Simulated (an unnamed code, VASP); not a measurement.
## Two plane-wave programs on Na

```xyz
2
Lattice="3.6244 0.0000 0.0000 -1.8122 3.1388 0.0000 0.0000 0.0000 5.8715" Properties=species:S:1:pos:R:3 pbc="T T T"
Na    0.0000    2.0925    1.4679
Na    1.8122    1.0463    4.4036
```

Alike in both runs: task relaxation of cell and atoms; functional LDA; k mesh 12 × 12 × 7; occupations fermi-dirac, width 0.05 eV; no spin polarisation.

```csv
,VASP,unnamed code
version,VASP 6.6.1,unnamed code
potentials or method,"VASP PAW LDA potentials, release 64 (Na_pv)","PAW with the unnamed code's default frozen-core files, scalar-relativistic"
plane-wave cutoff (eV),600,420
valence electrons in the cell,14,18
```

```tsv
	VASP	unnamed code	unnamed code less VASP
relaxed volume (Å³/atom)	33.33	33.40	+0.071
relaxed length of the cell vector where the two differ most in proportion (Å)	5.862	5.872	+0.0093
```

LDA's correlation is that of Perdew and Zunger in VASP and of Perdew and Wang (1992) in the unnamed code. VASP's potentials hold 14 valence electrons a cell and the unnamed code's 18, so a difference there can come from the potentials and not from the codes.

Run times:

|  | VASP | unnamed code |
| --- | --- | --- |
| wall time | not given | 4.8 s |
| run on | 1 core | 1 thread |
| processor | Intel Xeon Platinum 8175M (Skylake/Cascade Lake) | Arm Neoverse V2 |
| launch command | `mpirun -np 1 vasp_std > vasp.out` | `dft run input.yaml --threads 1 --pin off --max-ram 2048MiB --backend cpu --events-out ev --progress --plain --runs-dir out` |

Each run was timed once on a host shared with other jobs, which can slow it. The unnamed code's time covers its whole relaxation, of 2 steps. The unnamed code was a development build.
